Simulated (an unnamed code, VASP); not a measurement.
One calculation of LaBe, two programs

```
La Be
1.0
     3.35333    0.00000    0.00000
     0.00000    3.35333    0.00000
     0.00000    0.00000    3.35333
La Be
1 1
Direct
  0.00000 0.00000 0.00000
  0.50000 0.50000 0.50000
```

Change from the starting cell: species swapped into the GdRh type (Pm-3m, No. 221).

Alike in both runs: task relaxation of cell and atoms; functional PBE; k mesh 6 × 6 × 6; occupations gaussian, width 0.1 eV; no spin polarisation.

|  | VASP | unnamed code |
| --- | --- | --- |
| version | VASP 6.6.1 | unnamed code |
| potentials or method | VASP PAW PBE potentials, release 64 (La, Be), cutoff 600 eV | scalar-relativistic, plane waves, PAW |
| valence electrons in the cell | 13 | 13 |

|  | VASP | unnamed code | unnamed code less VASP |
| --- | --- | --- | --- |
| gap on the k mesh at the Fermi level, each at its own relaxed structure (eV) | none | none | - |
| relaxed volume (Å³/atom) | 23.19 | 23.16 | -0.027 |
| relaxed cell length with the largest relative difference (Å) | 3.593 | 3.592 | -0.0014 |

A gap of «none» marks a metal or a gap that the smearing closes.

Neither program's run includes spin-orbit coupling. Noted on VASP's run: the volume moved by over 15 %.

Time and hardware:

- unnamed code: 4.6 s of wall time on 1 thread of an Arm Neoverse V1, started by `dft run input.yaml --threads 1 --pin off --max-ram 2048MiB --backend cpu --events-out ev --progress --plain --runs-dir out`.

Each run was timed once on a host shared with other jobs, which can slow it. The unnamed code's time covers its whole relaxation, of 5 steps. The unnamed code was a development build.
